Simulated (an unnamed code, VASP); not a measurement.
Two plane-wave programs on FePt3

```
Fe Pt
1.0
     2.79630    0.00000    0.00000
    -1.39815    2.42167    0.00000
     0.00000    0.00000    8.80637
Fe Pt
1 3
Cartesian
  1.3981 0.8072 4.4032
  0.0000 1.6144 6.6048
  0.0000 1.6144 2.2016
  1.3981 0.8072 0.0000
```

Alike in both runs: task relaxation of cell and atoms; functional PBE; k mesh 6 × 6 × 2; occupations gaussian, width 0.1 eV; collinear spin.

|  | VASP | unnamed code |
| --- | --- | --- |
| version | VASP 6.6.1 | unnamed code |
| potentials or method | VASP PAW PBE potentials, release 64 (Fe, Pt) | scalar-relativistic, plane waves, PAW |
| plane-wave cutoff (eV) | 600 | 420 |
| valence electrons in the cell | 38 | 70 |

VASP gave:

| Property | Result |
| --- | --- |
| gap on the k mesh at the Fermi level, each at its own relaxed structure (eV) | none |
| net moment per atom (μB) | 0.82 |
| size of the moment on the site where the two differ most (μB) | 2.96 |
| relaxed volume (Å³/atom) | 14.87 |
| relaxed length of the cell vector where the two differ most in proportion (Å) | 2.748 |

Estimate the unnamed code's values.

gap on the k mesh at the Fermi level, each at its own relaxed structure (eV): none; net moment per atom (μB): 0.82; size of the moment on the site where the two differ most (μB): 2.99; relaxed volume (Å³/atom): 14.90; relaxed length of the cell vector where the two differ most in proportion (Å): 2.749.

Site moments also hang on the region over which each program counts them. A gap of «none» marks a metal or a gap that the smearing closes. VASP's potentials hold 38 valence electrons a cell and the unnamed code's 70, so a difference there can come from the potentials and not from the codes.

The k mesh is coarse, so the values compare programs but aren't converged. Spin-orbit coupling is off throughout.

Cost of the runs:

|  | VASP | unnamed code |
| --- | --- | --- |
| wall time | not given | 40 s |
| run on | 1 core | 1 thread |
| processor | Intel Xeon Platinum 8259CL (Skylake/Cascade Lake) | AMD EPYC 7R43 (Zen 3) |
| launch command | `mpirun -np 1 vasp_std > vasp.out` | `dft run input.yaml --threads 1 --pin off --max-ram 2560MiB --backend cpu --events-out ev --progress --plain --runs-dir out` |

Each time is that of a single run on a shared host, so it is rough. The unnamed code's time covers its whole relaxation, of 6 steps. The unnamed code was a development build.
